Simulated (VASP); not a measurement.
**Ir: single point with PBEsol**

The system is Ir.

```xyz
1
Lattice="0.0000 2.0805 1.6228 2.0805 0.0000 1.6228 2.0805 2.0805 0.0000" Properties=species:S:1:pos:R:3 pbc="T T T"
Ir    0.0000    0.0000    0.0000
```

This cell differs from its parent crystal: ratio of the length along z to the lengths across it x 0.78, volume and fractional coordinates fixed.

```
Program             : VASP 6.6.1
Task                : single point
Functional          : PBEsol
Potentials or basis : VASP PAW PBE potentials, release 64 (Ir_sv_GW)
Cutoff              : 560 eV
k mesh              : 30 × 30 × 30
Occupations         : gaussian, width 0.15 eV
Spin                : no spin polarisation
```

```yaml
Pressure: 8.1 GPa
Band_gap_on_the_k_mesh: zero (an odd number of electrons rules out a gap without spin polarisation)
```

Stress tensor (GPa, compression positive):
```
-8.54  0.00  0.00
 0.00 -8.54  0.00
 0.00  0.00 41.30
```

Levels at points of the mesh, in eV from the Fermi level:
| k point | band 6 | band 7 | band 8 | band 9 | band 10 | band 11 |
| --- | --- | --- | --- | --- | --- | --- |
| (0.00, 0.00, 0.00) | -4.09 | -4.09 | -3.13 | -1.53 | -0.06 | 14.91 |
| (0.50, 0.00, 0.00) | -5.35 | -1.64 | -0.42 | 0.08 | 2.12 | 8.00 |
| (0.50, 0.50, 0.00) | -7.49 | 1.28 | 1.72 | 1.72 | 5.94 | 8.89 |
| (0.50, 0.00, 0.50) | -6.45 | 0.11 | 0.26 | 0.27 | 2.46 | 8.92 |

Wall time 5.7 min on 1 thread of Intel(R) Xeon(R) Platinum 8259CL CPU @ 2.50GHz (Skylake/Cascade Lake), with other jobs on the host, peak memory 0.54 GiB.

Caveat: the stress differs along the axes, from -9 to 41 GPa; the PAW data sets were made with another functional, which shifts forces and pressure a little; spin-orbit coupling is left out, which moves the levels of the heavy elements.
